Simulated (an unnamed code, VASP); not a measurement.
**Two plane-wave programs on C**

```
C
1.0
     0.00000    1.76572    1.76572
     1.76572    0.00000    1.76572
     1.76572    1.76572    0.00000
C
2
Cartesian
  0.0000 0.0000 0.0000
  0.8829 0.8829 0.8829
```

Alike in both runs: functional LDA; k mesh 12 × 12 × 12; occupations gaussian, width 0.02 eV; no spin polarisation.

The unnamed code relaxed the structure, and its values are those at the end. VASP's run is a single point on that final structure, the one shown.

|  | VASP | unnamed code |
| --- | --- | --- |
| version | VASP 6.6.1 | unnamed code |
| potentials or method | VASP PAW LDA potentials, release 64 (C_h) | scalar-relativistic, plane waves, PAW |
| plane-wave cutoff (eV) | 1300 | 420 |
| valence electrons in the cell | 8 | 8 |

The unnamed code gave:

```
gap on the k mesh at the Fermi level (eV) : 4.20
least direct gap on the mesh (eV)         : 5.62
pressure (GPa)                            : 0.0
```

**Question.** Which values does VASP return?

**Answer.** gap on the k mesh at the Fermi level (eV): 4.20; least direct gap on the mesh (eV): 5.63; pressure (GPa): 1.0.

The unnamed code warns that its potentials were made for another functional, while VASP's fit it. LDA's correlation is that of Perdew and Zunger in VASP and of Perdew and Wang (1992) in the unnamed code.

Cost of the runs:

- unnamed code: 1 s of wall time on 2 threads of an AMD EPYC 7R13 (Zen 3), started by `dft run input.yaml --threads 2 --pin off --max-ram 22528MiB --backend cpu --events-out ev --progress --plain --runs-dir out`.

Each time is that of a single run on a host shared with other jobs, which can slow it. The unnamed code's time covers its whole relaxation, of 4 steps. The unnamed code was a development build. These times show the scale of the cost.
